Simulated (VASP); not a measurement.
Input of a VASP 6.6.1 run:

File INCAR:

```
ALGO = Normal ; EDIFF = 1E-7
EDIFFG = -0.004 ; ENCUT = 600
GGA = PE ; GGA_COMPAT = F
IBRION = 2 ; ISIF = 3
ISMEAR = 0 ; IVDW = 12
LASPH = T ; LCHARG = F
LREAL = F ; LWAVE = F
NELM = 120 ; NELMIN = 4
NSW = 70 ; PREC = Accurate
PSTRESS = 300.0 ; SIGMA = 0.02
```

KPOINTS

```
k-points
0
Gamma
  16 16 16
```

Contents of POSCAR:

```
SiC
1.0
    0.0000000000      2.0962708361      2.0962708361
    2.0962708361      0.0000000000      2.0962708361
    2.0962708361      2.0962708361      0.0000000000
Si C
1 1
Direct
    0.0000000000      0.0000000000      0.0000000000
    0.2500000000      0.2500000000      0.2500000000
```

Potentials or basis: VASP PAW PBE potentials, release 64 (Si, C).

The run is started by

```console
$ cat potpaw_PBE.64/Si/POTCAR potpaw_PBE.64/C/POTCAR > POTCAR
$ mpirun -np 1 vasp_std > vasp.out
```

**Question.** Estimate the relaxed cell.

**Answer.** a = 2.964 Å, b = 2.964 Å, c = 2.964 Å, α = 60.00°, β = 60.00°, γ = 60.00°.

**Question.** What does it give for the space group after relaxing (to 0.1 Å)?

**Answer.** F-43m (No. 216).

**Question.** Estimate the relaxed volume.

**Answer.** 9.20 Å³/atom.

**Question.** Estimate the dispersion energy per atom.

**Answer.** -0.339 eV.

Final structure:
```xyz
2
Lattice="0.0000 2.0956 2.0956 2.0956 0.0000 2.0956 2.0956 2.0956 0.0000" Properties=species:S:1:pos:R:3 pbc="T T T"
Si    0.0000    0.0000    0.0000
C     1.0478    1.0478    1.0478
```

Caveat: the cell is relaxed towards a set pressure, so the run minimises the enthalpy, not the energy.

Run time: a run of the PBE+D3(BJ) cell relaxation behind this (2 atoms in its input) took 27 s on one MPI rank of Intel Xeon 8481C. The host was shared with other jobs.
